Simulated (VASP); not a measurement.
# Ta4O (P6/mmm) in VASP: further runs

Ta4O is run at these levels: PBE; tasks: relaxation of cell and atoms, single point.

Everything below comes from runs of VASP 6.6.1. Logs are shortened: lines on timing, memory, paths and dates and some standing lists are left out, and cuts for length are marked.

## Step 1: The cell of the first run

Symmetry: P6/mmm, No. 191, hexagonal system. Conventional cell: a = 5.680 Å, b = 5.680 Å, c = 3.821 Å, α = 90.00°, β = 90.00°, γ = 120.00°. Ta (site symmetry mmm) has 8 Ta at 2.84 to 3.82 Å and 4 O at 3.42 Å within 3.9 Å. Within 2.5 Å of Ta (site symmetry 6/mmm) lie 2 O at 1.91 Å. Within 2.5 Å of O (site symmetry 6/mmm) lie 2 Ta at 1.91 Å.

The cell was generated, and may not be a known phase.

## Step 2: Relaxation of cell and atoms, PBE

The input, INCAR:

```
SYSTEM = Ta4O
PREC = Accurate
ENCUT = 600
EDIFF = 1E-6
ISMEAR = 0
SIGMA = 0.1
LREAL = .FALSE.
LASPH = .TRUE.
NELM = 80
ALGO = Normal
ISIF = 3
LWAVE = .FALSE.
LCHARG = .FALSE.
GGA = PE
IBRION = 2
NSW = 100
EDIFFG = -0.01
```

The input, KPOINTS:

```
regular mesh
0
G
  12 12 10
  0 0 0
```

The input, POSCAR:

```
Ta4O
1.0
    5.6795611251      0.0000000000      0.0000000000
   -2.8397805625      4.9186442166      0.0000000000
    0.0000000000      0.0000000000      3.8206828872
Ta O
4 1
Direct
    0.5000000000      0.0000000000      0.5000000000
    0.0000000000      0.5000000000      0.5000000000
    0.5000000000      0.5000000000      0.5000000000
    0.0000000000      0.0000000000      0.5000000000
    0.0000000000      0.0000000000      0.0000000000
```

Potentials or basis: VASP PAW PBE potentials, release 64 (Ta_pv, O).

The run is started by

```
cat potpaw_PBE.64/Ta_pv/POTCAR potpaw_PBE.64/O/POTCAR > POTCAR
mpirun -np 1 vasp_std > vasp.out
```

OUTCAR:

```text
SYSTEM = Ta4O
   PREC = Accurate
   ENCUT = 600
   EDIFF = 1E-6
   ISMEAR = 0
   LREAL = .FALSE.
   LASPH = .TRUE.
   NELM = 80
   ISIF = 3
   GGA = PE
   IBRION = 2
   NSW = 100
   EDIFFG = -0.01

 ion  position               nearest neighbor table
   1  0.500  0.000  0.500-   3 2.84   3 2.84   2 2.84   2 2.84   4 2.84   4 2.84
   2  0.000  0.500  0.500-   4 2.84   4 2.84   1 2.84   1 2.84   3 2.84   3 2.84
   3  0.500  0.500  0.500-   1 2.84   1 2.84   4 2.84   4 2.84   2 2.84   2 2.84
   4  0.000  0.000  0.500-   5 1.91   5 1.91   2 2.84   2 2.84   3 2.84   3 2.84   1 2.84   1 2.84

   5  0.000  0.000  0.000-   4 1.91   4 1.91

  LATTYP: Found a hexagonal cell.
 ALAT       =     5.6795611251
 C/A-ratio  =     0.6727074158

  Lattice vectors:

 A1 = (   5.6795611251,   0.0000000000,   0.0000000000)
 A2 = (  -2.8397805625,   4.9186442166,   0.0000000000)
 A3 = (   0.0000000000,   0.0000000000,   3.8206828872)

Analysis of symmetry for initial positions (statically):
=====================================================================
 Subroutine PRICEL returns:
 Original cell was already a primitive cell.

 Routine SETGRP: Setting up the symmetry group for a
 hexagonal supercell.

 Subroutine GETGRP returns: Found 24 space group operations
 (whereof 24 operations were pure point group operations)
 out of a pool of 24 trial point group operations.

The static configuration has the point symmetry D_6h.

Analysis of symmetry for dynamics (positions and initial velocities):
=====================================================================
 Subroutine PRICEL returns:
 Original cell was already a primitive cell.

 Routine SETGRP: Setting up the symmetry group for a
 hexagonal supercell.

 Subroutine GETGRP returns: Found 24 space group operations
 (whereof 24 operations were pure point group operations)
 out of a pool of 24 trial point group operations.

The dynamic configuration has the point symmetry D_6h.

 Subroutine INISYM returns: Found 24 space group operations
 (whereof 24 operations are pure point group operations),
 and found     1 'primitive' translations

----------------------------------------------------------------------------------------

                                     Primitive cell

  volume of cell :     106.7336

  direct lattice vectors                    reciprocal lattice vectors
     5.679561125  0.000000000  0.000000000     0.176069942  0.101654029  0.000000000
    -2.839780563  4.918644217  0.000000000     0.000000000  0.203308057  0.000000000
     0.000000000  0.000000000  3.820682887     0.000000000  0.000000000  0.261733316

  length of vectors
     5.679561125  5.679561125  3.820682887     0.203308057  0.203308057  0.261733316

  position of ions in fractional coordinates (direct lattice)
     0.500000000  0.000000000  0.500000000
     0.000000000  0.500000000  0.500000000
     0.500000000  0.500000000  0.500000000
     0.000000000  0.000000000  0.500000000
     0.000000000  0.000000000  0.000000000

  ion indices of the primitive-cell ions
   primitive index   ion index
                 1           1
                 2           2
                 3           3
                 4           4
                 5           5

----------------------------------------------------------------------------------------

 KPOINTS: regular mesh

Automatic generation of k-mesh.
 Grid dimensions read from file:
 generate k-points for:   12   12   10

 Generating k-lattice:

  Cartesian coordinates                     Fractional coordinates (reciprocal lattice)
     0.014672495  0.008471169  0.000000000     0.083333333 -0.000000000  0.000000000
     0.000000000  0.016942338  0.000000000     0.000000000  0.083333333  0.000000000
     0.000000000  0.000000000  0.026173332     0.000000000  0.000000000  0.100000000

  Length of vectors
     0.016942338  0.016942338  0.026173332

  Shift w.r.t. Gamma in fractional coordinates (k-lattice)
     0.000000000  0.000000000  0.000000000

 Subroutine IBZKPT returns following result:
 ===========================================

 Found    114 irreducible k-points:

 Following reciprocal coordinates:
            Coordinates               Weight
  0.000000  0.000000  0.000000      1.000000
  0.083333  0.000000  0.000000      6.000000
  0.166667  0.000000  0.000000      6.000000
  0.250000 -0.000000  0.000000      6.000000
  0.333333  0.000000  0.000000      6.000000
  0.416667 -0.000000  0.000000      6.000000
[... 16 lines left out ...]
  0.250000 -0.000000  0.100000     12.000000
  0.333333  0.000000  0.100000     12.000000
 [... further k-points ...]
   k-points           NKPTS =    114   k-points in BZ     NKDIM =    114   number of bands    NBANDS=     30
   number of dos      NEDOS =    301   number of ions     NIONS =      5
   total plane-waves  NPLWV =  73728
   dimension x,y,z NGX =    48 NGY =   48 NGZ =   32
   dimension x,y,z NGXF=    96 NGYF=   96 NGZF=   64
   ions per type =               4   1
   NGX,Y,Z   is equivalent  to a cutoff of  14.05, 14.05, 13.92 a.u.
   NGXF,Y,Z  is equivalent  to a cutoff of  28.10, 28.10, 27.85 a.u.
 SYSTEM =  Ta4O
   PREC   = accura    normal or accurate (medium, high low for compatibility)
   ISTART =      0    job   : 0-new  1-cont  2-samecut
   ICHARG =      2    charge: 1-file 2-atom 10-const
   ISPIN  =      1    spin polarized calculation?
   LNONCOLLINEAR =      F non collinear calculations
   LSORBIT =      F    spin-orbit coupling
   LASPH  =      T    aspherical Exc in radial PAW
   ENCUT  =  600.0 eV  44.10 Ry    6.64 a.u.  11.34 11.34  7.63*2*pi/ulx,y,z
   NELM   =     80;   NELMIN=  2; NELMDL= -5     # of ELM steps
   EDIFF  = 0.1E-05   stopping-criterion for ELM
   LREAL  =      F    real-space projection
   EDIFFG = -.1E-01   stopping-criterion for IOM
   NSW    =    100    number of steps for IOM
   IBRION =      2    ionic relax: 0-MD 1-quasi-New 2-CG
   NFREE  =      1    steps in history (QN), initial steepest desc. (CG)
   ISIF   =      3    stress and relaxation
   ISYM   =      2    0-nonsym 1-usesym 2-fastsym
   POTIM  = 0.5000    time-step for ionic-motion
   TEBEG  =    0.0;   TEEND  =   0.0 temperature during run
   PSTRESS=    0.0 pullay stress
   NELECT =      50.0000    total number of electrons
   NUPDOWN=      -1.0000    fix difference up-down
   EMIN   =  10.00;   EMAX   =-10.00  energy-range for DOS
   EFERMI =   0.00;   METHOD = LEGACY
   ISMEAR =     0;   SIGMA  =   0.10  broadening in eV -4-tet -1-fermi 0-gaus
   EFERMI_NEDOS =   21; number of points for ismear=-14 and -15
   IALGO  =     38    algorithm
   IMIX   =      4    mixing-type and parameters
     AMIX     =   0.40;   BMIX     =  1.00
     AMIX_MAG =   1.60;   BMIX_MAG =  1.00
  volume/ion in A,a.u.               =      21.35       144.05
  Fermi-wavevector in a.u.,A,eV,Ry     =   1.271446  2.402684 21.994822  1.616574
  Thomas-Fermi vector in A             =   2.404378
   LORBIT       =      0    0 simple, 1 ext, 2 COOP (PROOUT), +10 PAW based schemes
   GGA     = PE    functional components
   LHFCALC =     F    Hartree Fock is set to
   AEXX    =    0.0000 exact exchange contribution
   IVDW    =     0    specifies the selected vdW correction
   LEPSILON=     F    determine dielectric tensor
   LRPA    =     F    only Hartree local field effects (RPA)
 conjugate gradient relaxation of ions
 non-spin polarized calculation
 Gauss-broadening in eV      SIGMA  =   0.10
  energy-cutoff  :      600.00
  volume of cell :      106.73
 maximum number of plane-waves:      3585
 NGX is ok and might be reduce to    48

--------------------------------------- Ionic step        1  -------------------------------------------

 number of electron      50.0000000 magnetization

 Free energy of the ion-electron system (eV)
  ---------------------------------------------------
  ext. energy  EPLUGINS =         0.00000000
  ---------------------------------------------------
  free energy    TOTEN  =       -47.76761048 eV

  energy without entropy =      -47.73011649  energy(sigma->0) =      -47.74886348

------------------------ aborting loop because EDIFF is reached ----------------------------------------

  FORCE on cell =-STRESS in cart. coord.  units (eV):
  Direction    XX          YY          ZZ          XY          YZ          ZX
  --------------------------------------------------------------------------------------
  -------------------------------------------------------------------------------------
  Total       -0.8324345     -0.8324345      0.2955793     -0.0000000     -0.0000000     -0.0000000
  in kB      -12.4956674    -12.4956674      4.4369384     -0.0000000     -0.0000000     -0.0000000
  external PRESSURE =      -6.8514655 kB  Pullay stress =       0.0000000 kB
[... 141 lines left out ...]
  energy  without entropy=      -47.7372080399  energy(sigma->0) =      -47.75459097

--------------------------------------- Ionic step        5  -------------------------------------------

 number of electron      50.0000005 magnetization

 Free energy of the ion-electron system (eV)
  ---------------------------------------------------
  ext. energy  EPLUGINS =         0.00000000
  ---------------------------------------------------
  free energy    TOTEN  =       -47.77225165 eV

  energy without entropy =      -47.73710780  energy(sigma->0) =      -47.75467972

 E-fermi :   3.4573     XC(G=0): -10.8168

 val. band max:        3.4546010011   @ k =   0.4167   0.0833   0.0000
 cond. band min:       3.4575888997   @ k =   0.5000  -0.0000   0.0000
 fundamental gap:      0.0029878986
 Fermi energy:         3.4573422162

 k-point     1 :       0.0000    0.0000    0.0000
  band No.  band energies     occupation
      1     -31.5033      2.00000
      2     -31.4812      2.00000
      3     -31.4812      2.00000
      4     -31.1980      2.00000
      5     -31.0408      2.00000
      6     -31.0408      2.00000
[... 781 lines left out ...]
     29       4.4294      0.00000
     30       4.6270      0.00000

 [... further k-points ...]
[... 5 lines left out ...]
  --------------------------------------------------------------------------------------
  -------------------------------------------------------------------------------------
  Total        0.0174946      0.0174946      0.0051837      0.0000000     -0.0000000      0.0000000
  in kB        0.2641726      0.2641726      0.0782750      0.0000000     -0.0000000      0.0000000
  external PRESSURE =       0.2022067 kB  Pullay stress =       0.0000000 kB
[... 20 lines left out ...]
  FREE ENERGIE OF THE ION-ELECTRON SYSTEM (eV)
  ---------------------------------------------------
  free  energy   TOTEN  =       -47.7722516492 eV

  energy  without entropy=      -47.7371077972  energy(sigma->0) =      -47.75467972

 reached required accuracy - stopping structural energy minimisation
```

Run time: 16 min. Hardware: 1 thread of AMD EPYC 9R45 (Zen 5), shared host; peak memory 0.49 GiB.

What came out:

```
Free energy                           : -47.7723 eV
Relaxed volume                        : 21.22 Å³/atom
Relaxed cell                          : a = 5.652 Å, b = 5.652 Å, c = 3.835 Å, α = 90.00°, β = 90.00°, γ = 120.00°
Space group after relaxing (to 0.1 Å) : P6/mmm (No. 191)
Energy gained by relaxing             : 0.9 meV/atom
Ionic steps                           : 5
Pressure after relaxing               : 0.0 GPa
Band gap on the k mesh                : zero (bands 25 and 26 overlap by 1.51 eV)
```

The path:
```csv
step,energy change (eV),largest force (eV/Å),pressure (GPa),volume (Å³)
1,0.0000,0.0000,-0.69,106.73
2,-0.0020,0.0000,0.98,105.33
3,-0.0043,0.0000,0.27,105.91
4,-0.0044,0.0000,-0.21,106.27
5,-0.0046,0.0000,0.02,106.10
```

Final structure:
```cif
data_structure
_symmetry_space_group_name_H-M 'P 1'
_symmetry_Int_Tables_number 1
_cell_length_a 5.6523
_cell_length_b 5.6523
_cell_length_c 3.8348
_cell_angle_alpha 90.000
_cell_angle_beta 90.000
_cell_angle_gamma 120.000
_cell_volume 106.10
loop_
_atom_site_label
_atom_site_type_symbol
_atom_site_fract_x
_atom_site_fract_y
_atom_site_fract_z
_atom_site_occupancy
Ta1 Ta 0.50000 0.00000 0.50000 1
Ta2 Ta 0.00000 0.50000 0.50000 1
Ta3 Ta 0.50000 0.50000 0.50000 1
Ta4 Ta 0.00000 0.00000 0.50000 1
O1 O 0.00000 0.00000 0.00000 1
```

Caveat: spin-orbit coupling is left out, which moves the levels of the heavy elements.

(Part 1 of 2 ends here.)
